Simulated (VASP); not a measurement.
# SnB17N18 (a cell with a defect) in VASP: notebook

SnB17N18 (a cell with a defect) is run at these levels: PBE; tasks: single point.

Everything below comes from runs of VASP 6.6.1. Logs are shortened: lines on timing, memory, paths and dates and some standing lists are left out, and cuts for length are marked.

**1. The cell of the first run**

The cell holds a defect, 36 atoms: a = 7.465 Å, b = 7.465 Å, c = 6.495 Å, α = 90.00°, β = 90.00°, γ = 120.00°.

**2. Single point, PBE**

Contents of INCAR:

```
SYSTEM = SnB17N18
PREC     = Accurate       ! precision mode
ENCUT    = 520            ! plane-wave cutoff, eV
EDIFF    = 1E-6           ! SCF threshold, eV
ISMEAR   = -1             ! smearing method
SIGMA    = 0.01           ! smearing width, eV
LREAL    = Auto         
LASPH    = .TRUE.         ! aspherical terms in the spheres
NELM     = 120            ! most SCF steps
ALGO     = Normal         ! electronic algorithm
ISIF     = 2              ! what is computed and relaxed
LWAVE    = .FALSE.        ! write WAVECAR
LCHARG   = .FALSE.        ! write CHGCAR
GGA      = PE             ! functional
NBANDS   = 102            ! bands
GGA_COMPAT= .FALSE.
```

Contents of KPOINTS:

```
Automatic mesh
0
Gamma
  1 1 1
  0.25 0.25 0.25
```

Contents of POSCAR:

```
SnB17N18
1.0
    7.4650312844      0.0000000000      0.0000000000
   -3.7325156422      6.4649067324      0.0000000000
    0.0000000000      0.0000000000      6.4954828762
B N Sn
17 18 1
Direct
    0.0856696132      0.2100881314      0.2524381567
    0.2433108893      0.1200915058      0.7348811588
    0.0855181289      0.5430139529      0.2475909277
    0.2428872512      0.4593706127      0.7366039858
    0.0856250227      0.8771630083      0.2454014347
    0.2422984053      0.7895944349      0.7898382008
    0.4178555226      0.2086974571      0.2234912552
    0.5732181835      0.1182967678      0.7678497240
    0.4179625530      0.5436140412      0.2265500965
    0.4191169320      0.8766780929      0.2404199527
    0.5731353416      0.7915529989      0.7706944476
    0.7532575057      0.2105157838      0.2410017888
    0.9118481239      0.1242247151      0.7675272706
    0.7600196761      0.5476227849      0.1452965841
    0.9151519436      0.4573089321      0.8257734028
    0.7533727800      0.8775918070      0.2412237086
    0.9154698606      0.7949873193      0.8267082736
    0.1328650179      0.2343636264      0.7358451423
    0.1967890596      0.0998332763      0.2449672769
    0.1318769162      0.5664398674      0.7832843151
    0.1970148213      0.4328263857      0.2500736491
    0.1323938180      0.9022500572      0.7871431157
    0.1966922684      0.7661402343      0.2482345386
    0.4585587137      0.2092303618      0.6978292053
    0.5299863813      0.0994131997      0.2315040747
    0.4597372631      0.5832997689      0.7068138208
    0.5292786874      0.4323363707      0.2070807839
    0.4636960632      0.8997532896      0.7975008290
    0.5300693212      0.7659608993      0.2343939723
    0.7992599541      0.2356170528      0.7870557946
    0.8630987980      0.0996028814      0.2606037833
    0.8173172444      0.5769671505      0.8987981214
    0.8634255164      0.4321395719      0.2320292687
    0.7993224520      0.8995683387      0.7870531628
    0.8635623073      0.7671416500      0.2327818805
    0.6503664280      0.4943820738      0.5772012355
```

Potentials or basis: VASP PAW PBE potentials, release 64 (B, N, Sn_d).

Command:

```sh
cat potpaw_PBE.64/B/POTCAR potpaw_PBE.64/N/POTCAR potpaw_PBE.64/Sn_d/POTCAR > POTCAR
mpirun -np 1 vasp_std > vasp.out
```

OUTCAR:

```text
SYSTEM = SnB17N18
   PREC = Accurate
   ENCUT = 520
   EDIFF = 1E-6
   ISMEAR = -1
   LREAL = Auto
   LASPH = .TRUE.
   NELM = 120
   ISIF = 2
   GGA = PE

 ion  position               nearest neighbor table
   1  0.086  0.210  0.252-  19 1.43  31 1.44  21 1.44
   2  0.243  0.120  0.735-  24 1.42  22 1.45  18 1.45
   3  0.086  0.543  0.248-  21 1.43  33 1.44  23 1.44
   4  0.243  0.459  0.737-  26 1.42  20 1.44  18 1.45
   5  0.086  0.877  0.245-  23 1.44  35 1.44  19 1.44
   6  0.242  0.790  0.790-  28 1.43  22 1.44  20 1.44
   7  0.418  0.209  0.223-  25 1.43  19 1.44  27 1.45
   8  0.573  0.118  0.768-  24 1.41  28 1.43  30 1.47  36 2.85
   9  0.418  0.544  0.227-  21 1.44  29 1.44  27 1.44
  10  0.419  0.877  0.240-  29 1.43  23 1.44  25 1.44
  11  0.573  0.792  0.771-  26 1.41  28 1.42  34 1.47  36 2.85
  12  0.753  0.211  0.241-  31 1.43  33 1.43  25 1.44
  13  0.912  0.124  0.768-  18 1.44  30 1.45  34 1.46
  14  0.760  0.548  0.145-  33 1.52  35 1.53  27 1.54  32 1.64  36 2.89
  15  0.915  0.457  0.826-  20 1.43  30 1.46  32 1.49  36 2.67
  16  0.753  0.878  0.241-  35 1.43  31 1.44  29 1.44
  17  0.915  0.795  0.827-  22 1.43  34 1.45  32 1.49  36 2.67
  18  0.133  0.234  0.736-  13 1.44   2 1.45   4 1.45
  19  0.197  0.100  0.245-   1 1.43   7 1.44   5 1.44
  20  0.132  0.566  0.783-  15 1.43   4 1.44   6 1.44
  21  0.197  0.433  0.250-   3 1.43   9 1.44   1 1.44
  22  0.132  0.902  0.787-  17 1.43   6 1.44   2 1.45
  23  0.197  0.766  0.248-   5 1.44  10 1.44   3 1.44
  24  0.459  0.209  0.698-   8 1.41   2 1.42  36 2.04
  25  0.530  0.099  0.232-   7 1.43  10 1.44  12 1.44
  26  0.460  0.583  0.707-  11 1.41   4 1.42  36 2.03
  27  0.529  0.432  0.207-   9 1.44   7 1.45  14 1.54  36 2.53
  28  0.464  0.900  0.798-  11 1.42   8 1.43   6 1.43
  29  0.530  0.766  0.234-  10 1.43   9 1.44  16 1.44
  30  0.799  0.236  0.787-  13 1.45  15 1.46   8 1.47
  31  0.863  0.100  0.261-  12 1.43   1 1.44  16 1.44
  32  0.817  0.577  0.899-  15 1.49  17 1.49  14 1.64  36 2.35
  33  0.863  0.432  0.232-  12 1.43   3 1.44  14 1.52
  34  0.799  0.900  0.787-  17 1.45  13 1.46  11 1.47
  35  0.864  0.767  0.233-  16 1.43   5 1.44  14 1.53
  36  0.650  0.494  0.577-  26 2.03  24 2.04  32 2.35  27 2.53  15 2.67  17 2.67  11 2.85   8 2.85
                            14 2.89

  LATTYP: Found a hexagonal cell.
 ALAT       =     7.4650312844
 C/A-ratio  =     0.8701213202

  Lattice vectors:

 A1 = (   7.4650312844,   0.0000000000,   0.0000000000)
 A2 = (  -3.7325156422,   6.4649067324,   0.0000000000)
 A3 = (   0.0000000000,   0.0000000000,   6.4954828762)

Analysis of symmetry for initial positions (statically):
=====================================================================
 Subroutine PRICEL returns:
 Original cell was already a primitive cell.
[... 179 lines left out ...]
   POTIM  = 0.5000    time-step for ionic-motion
   TEBEG  =    0.0;   TEEND  =   0.0 temperature during run
   PSTRESS=    0.0 pullay stress
   NELECT =     155.0000    total number of electrons
   NUPDOWN=      -1.0000    fix difference up-down
   EMIN   =  10.00;   EMAX   =-10.00  energy-range for DOS
   EFERMI =   0.00;   METHOD = LEGACY
   ISMEAR =    -1;   SIGMA  =   0.01  broadening in eV -4-tet -1-fermi 0-gaus
   EFERMI_NEDOS =   21; number of points for ismear=-14 and -15
   IALGO  =     38    algorithm
   IMIX   =      4    mixing-type and parameters
     AMIX     =   0.40;   BMIX     =  1.00
     AMIX_MAG =   1.60;   BMIX_MAG =  1.00
  volume/ion in A,a.u.               =       8.71        58.76
  Fermi-wavevector in a.u.,A,eV,Ry     =   1.294544  2.446334 22.801258  1.675845
  Thomas-Fermi vector in A             =   2.426121
   LORBIT       =      0    0 simple, 1 ext, 2 COOP (PROOUT), +10 PAW based schemes
   GGA     = PE    functional components
   LHFCALC =     F    Hartree Fock is set to
   AEXX    =    0.0000 exact exchange contribution
   IVDW    =     0    specifies the selected vdW correction
   LEPSILON=     F    determine dielectric tensor
   LRPA    =     F    only Hartree local field effects (RPA)
 non-spin polarized calculation
  energy-cutoff  :      520.00
  volume of cell :      313.48
 maximum number of plane-waves:      8452
   NGX = 27   NGY = 27   NGZ = 25

 number of electron     154.9999995 magnetization

 Free energy of the ion-electron system (eV)
  ---------------------------------------------------
  ext. energy  EPLUGINS =         0.00000000
  ---------------------------------------------------
  free energy    TOTEN  =      -305.75448807 eV

  energy without entropy =     -305.74078796  energy(sigma->0) =     -305.74763802

 E-fermi :   4.7329     XC(G=0): -10.5813

 val. band max:        4.7306670749   @ k =  -0.2500  -0.2500   0.2500
 cond. band min:       4.7337155447   @ k =   0.2500   0.2500   0.2500
 fundamental gap:      0.0030484699
 Fermi energy:         4.7329404711

 k-point     1 :       0.2500    0.2500    0.2500
  band No.  band energies     occupation
      1     -16.6884      2.00000
      2     -16.6227      2.00000
      3     -16.5585      2.00000
      4     -16.4513      2.00000
      5     -16.3591      2.00000
      6     -14.2352      2.00000
[... 541 lines left out ...]
     88       9.8717      0.00000
     89      10.1131      0.00000
 [bands above 89 left out]

------------------------ aborting loop because EDIFF is reached ----------------------------------------

  FORCE on cell =-STRESS in cart. coord.  units (eV):
  Direction    XX          YY          ZZ          XY          YZ          ZX
  --------------------------------------------------------------------------------------
  -------------------------------------------------------------------------------------
  Total       23.9525524     25.7022469      9.9231326     -2.6718862      0.7953896      1.5788755
  in kB      122.4213159    131.3639913     50.7170565    -13.6559901      4.0652300      8.0696207
  external PRESSURE =     101.5007879 kB  Pullay stress =       0.0000000 kB

 VOLUME and BASIS-vectors are now :
 -----------------------------------------------------------------------------
  energy-cutoff  :      520.00
  volume of cell :      313.48
      direct lattice vectors                 reciprocal lattice vectors
     7.465031284  0.000000000  0.000000000     0.133957911  0.077340636  0.000000000
    -3.732515642  6.464906732  0.000000000     0.000000000  0.154681273  0.000000000
     0.000000000  0.000000000  6.495482876     0.000000000  0.000000000  0.153953142

 POSITION                                       TOTAL-FORCE (eV/Angst)
 -----------------------------------------------------------------------------------
     -0.14463      1.35820      1.63971        -0.176027      0.138570      0.014871
      1.36808      0.77638      4.77341         0.054798     -0.039502     -0.003607
     -1.38841      3.51053      1.60822        -0.203128      0.100420     -0.007895
      0.09855      2.96979      4.78460         0.221611     -0.026976     -0.092357
     -2.63483      5.67078      1.59400        -0.131143      0.102644      0.023402
     -1.13841      5.10465      5.13038         0.146565     -0.067010      0.005355
[... 28 lines left out ...]
      3.58315      4.95950      1.51203         0.119230     -0.095588     -0.025454
      3.00972      3.19613      3.74920         0.030135     -0.063260      0.008502
 -----------------------------------------------------------------------------------
    total drift:                               -0.003130     -0.012919      0.005447

  FREE ENERGIE OF THE ION-ELECTRON SYSTEM (eV)
  ---------------------------------------------------
  free  energy   TOTEN  =      -305.7544880740 eV

  energy  without entropy=     -305.7407879634  energy(sigma->0) =     -305.74763802
```

OSZICAR:

```text
N       E                     dE             d eps       ncg     rms          rms(c)
DAV:   1     0.129242436915E+04    0.12924E+04   -0.73759E+04  1224   0.158E+03
DAV:   2    -0.151785277343E+03   -0.14442E+04   -0.13428E+04  1392   0.397E+02
DAV:   3    -0.330087168470E+03   -0.17830E+03   -0.17275E+03  1424   0.155E+02
DAV:   4    -0.338657824623E+03   -0.85707E+01   -0.84700E+01  1448   0.362E+01
DAV:   5    -0.339001721361E+03   -0.34390E+00   -0.34290E+00  1584   0.686E+00    0.341E+01
DAV:   6    -0.308257167316E+03    0.30745E+02   -0.81205E+01  1752   0.539E+01    0.145E+01
DAV:   7    -0.306331181701E+03    0.19260E+01   -0.11369E+01  1488   0.107E+01    0.970E+00
DAV:   8    -0.305774045814E+03    0.55714E+00   -0.20100E+00  1464   0.490E+00    0.204E+00
DAV:   9    -0.305746605171E+03    0.27441E-01   -0.24851E-01  1512   0.213E+00    0.755E-01
DAV:  10    -0.305752934391E+03   -0.63292E-02   -0.39762E-02  1512   0.735E-01    0.367E-01
DAV:  11    -0.305753649798E+03   -0.71541E-03   -0.53418E-03  1616   0.313E-01    0.115E-01
DAV:  12    -0.305754346266E+03   -0.69647E-03   -0.12739E-03  1376   0.146E-01    0.562E-02
DAV:  13    -0.305754453762E+03   -0.10750E-03   -0.12978E-04  1488   0.428E-02    0.305E-02
DAV:  14    -0.305754480640E+03   -0.26877E-04   -0.28563E-05  1480   0.197E-02    0.121E-02
DAV:  15    -0.305754487505E+03   -0.68650E-05   -0.84445E-06  1424   0.104E-02    0.293E-03
DAV:  16    -0.305754488074E+03   -0.56946E-06   -0.58350E-07   952   0.335E-03
   1 F= -.30575449E+03 E0= -.30574764E+03  d E =-.137001E-01
```

Wall time 12 min (1 thread of Intel Xeon 8259CL, shared host); peak memory 0.44 GiB.

What came out:

- Free energy: -305.7545 eV
- Pressure: 10.2 GPa
- Largest force: 0.254 eV/Å
- Band gap on the k mesh: zero (an odd number of electrons rules out a gap without spin polarisation)

Forces on the atoms (eV/Å):
```
B   -0.176  0.139  0.015
B    0.055 -0.040 -0.004
B   -0.203  0.100 -0.008
B    0.222 -0.027 -0.092
B   -0.131  0.103  0.023
B    0.147 -0.067  0.005
B   -0.141  0.052  0.028
B    0.117 -0.093  0.007
B   -0.185  0.087 -0.029
B   -0.191  0.134 -0.007
B    0.203 -0.139 -0.037
B   -0.191  0.113 -0.063
B    0.103 -0.071  0.035
B   -0.087  0.030 -0.024
B    0.122 -0.025 -0.028
B   -0.173  0.126  0.024
B    0.077  0.008  0.027
N   -0.086  0.017  0.031
N    0.190 -0.098  0.052
N   -0.211  0.072  0.083
N    0.195 -0.128 -0.047
N   -0.084  0.023 -0.106
N    0.153 -0.094  0.011
N   -0.020  0.100  0.066
N    0.148 -0.088  0.017
N   -0.164  0.076  0.046
N    0.123 -0.027 -0.013
N   -0.218  0.099 -0.053
N    0.174 -0.092 -0.027
N   -0.123  0.087  0.022
N    0.192 -0.160 -0.045
N   -0.043 -0.094 -0.006
N    0.146 -0.072  0.079
N   -0.087  0.111  0.034
N    0.119 -0.096 -0.025
Sn   0.030 -0.063  0.009
```

Caveat: the k points lie up to 0.49 Å⁻¹ apart, too coarse for converged energies and pressures of a metal; spin-orbit coupling is left out, which moves the levels of the heavy elements; an odd number of electrons without spin polarisation forces a metal; a magnetic or distorted state may lie lower.

**3. Single point, PBE**

Contents of INCAR:

```
SYSTEM = SnB17N18
ALGO = Normal
EDIFF = 1E-6
ENCUT = 520
GGA = PE
GGA_COMPAT = .FALSE.
ISIF = 2
ISMEAR = -1
LASPH = .TRUE.
LCHARG = .FALSE.
LREAL = Auto
LWAVE = .FALSE.
NBANDS = 102
NELECT = 154.0
NELM = 120
PREC = Accurate
SIGMA = 0.01
```

KPOINTS is that of step 2.

Contents of POSCAR:

```
SnB17N18
1.0
    7.4650312844      0.0000000000      0.0000000000
   -3.7325156422      6.4649067324      0.0000000000
    0.0000000000      0.0000000000      6.4954828762
B N Sn
17 18 1
Direct
    0.1051970805      0.2094796168      0.2430496699
    0.2230708045      0.1188313270      0.7965551227
    0.1068240663      0.5439444382      0.2421240147
    0.2221477782      0.4594939481      0.7647030159
    0.1062198034      0.8754917629      0.2484729849
    0.2292874861      0.7909747431      0.8079791786
    0.4360266110      0.2028446522      0.2358506818
    0.5626932974      0.1187125934      0.7996128455
    0.4360521499      0.5464072575      0.2326850992
    0.4387161299      0.8753307850      0.2481975379
    0.5589047531      0.7945172368      0.7439812528
    0.7737117226      0.2095060222      0.2433489530
    0.8942888742      0.1216567054      0.7572330242
    0.7800725152      0.5467152320      0.2319113455
    0.9053010909      0.4596450514      0.7671360687
    0.7733414374      0.8771340192      0.2374510732
    0.9026681678      0.7948994757      0.7455455194
    0.1175638637      0.2342880637      0.7631181363
    0.2164782010      0.0987203409      0.2495313597
    0.1190368363      0.5683780477      0.8187296942
    0.2168022892      0.4322378959      0.2392934317
    0.1159335725      0.9001580268      0.8031418390
    0.2170097377      0.7656970917      0.2560808057
    0.4432231369      0.2197739176      0.8145639238
    0.5505599828      0.0985691354      0.2493313909
    0.4266837569      0.5842360133      0.6921510445
    0.5505083954      0.4322315907      0.2516012121
    0.4524515486      0.8999193495      0.8027275394
    0.5503554866      0.7657502240      0.2355585817
    0.7843179141      0.2342763353      0.7668922437
    0.8836115220      0.0989043725      0.2444033130
    0.8261827535      0.5848728741      0.6970594727
    0.8837876809      0.4321789158      0.2390033979
    0.7833221666      0.8991358600      0.7379785211
    0.8839762327      0.7659939434      0.2353301714
    0.5476404320      0.4253733444      0.5902230290
```

Potentials or basis: VASP PAW PBE potentials, release 64 (B, N, Sn_d).

Command:

```sh
cat potpaw_PBE.64/B/POTCAR potpaw_PBE.64/N/POTCAR potpaw_PBE.64/Sn_d/POTCAR > POTCAR
mpirun -np 1 vasp_std > vasp.out
```

Wall time 12 min (1 thread of Intel Xeon 8259CL, shared host); peak memory 0.44 GiB.

Results (log left out):

```
Free energy   : -310.7826 eV
Largest force : 0.265 eV/Å
```

Forces on the atoms (eV/Å):
```
B   -0.189  0.123  0.012
B    0.012 -0.156  0.084
B   -0.215  0.108  0.020
B    0.205 -0.090 -0.116
B   -0.175  0.121 -0.033
B    0.120 -0.093  0.028
B   -0.131  0.065 -0.011
B    0.106 -0.118 -0.059
B   -0.186  0.113 -0.038
B   -0.183  0.111  0.010
B    0.156 -0.167 -0.082
B   -0.169  0.101 -0.032
B    0.090 -0.086  0.015
B   -0.136  0.089  0.006
B    0.127 -0.104  0.043
B   -0.206  0.116  0.013
B    0.153 -0.024  0.002
N   -0.063  0.038  0.021
N    0.172 -0.114  0.002
N   -0.230  0.126 -0.040
N    0.197 -0.132 -0.016
N   -0.172  0.123 -0.010
N    0.200 -0.129  0.009
N    0.060  0.160 -0.073
N    0.149 -0.092  0.011
N   -0.141  0.134  0.109
N    0.104 -0.083  0.019
N   -0.167  0.144  0.069
N    0.191 -0.099 -0.023
N   -0.091  0.106 -0.009
N    0.187 -0.113 -0.011
N   -0.141 -0.074 -0.068
N    0.202 -0.080  0.020
N   -0.076  0.073  0.038
N    0.173 -0.122  0.005
Sn   0.068  0.024  0.086
```

Levels at points of the mesh, in eV from the Fermi level:
| k point | band 74 | band 75 | band 76 | band 77 | band 78 | band 79 | band 80 | band 81 |
| --- | --- | --- | --- | --- | --- | --- | --- | --- |
| (0.25, 0.25, 0.25) | -0.78 | -0.56 | -0.42 | -0.25 | 2.52 | 3.84 | 4.14 | 4.50 |

Caveat: the cell carries a net charge on a neutralising background, which shifts energy and pressure; the cell is charged against a uniform background, so pressure and absolute levels hang on convention; spin-orbit coupling is left out, which moves the levels of the heavy elements.
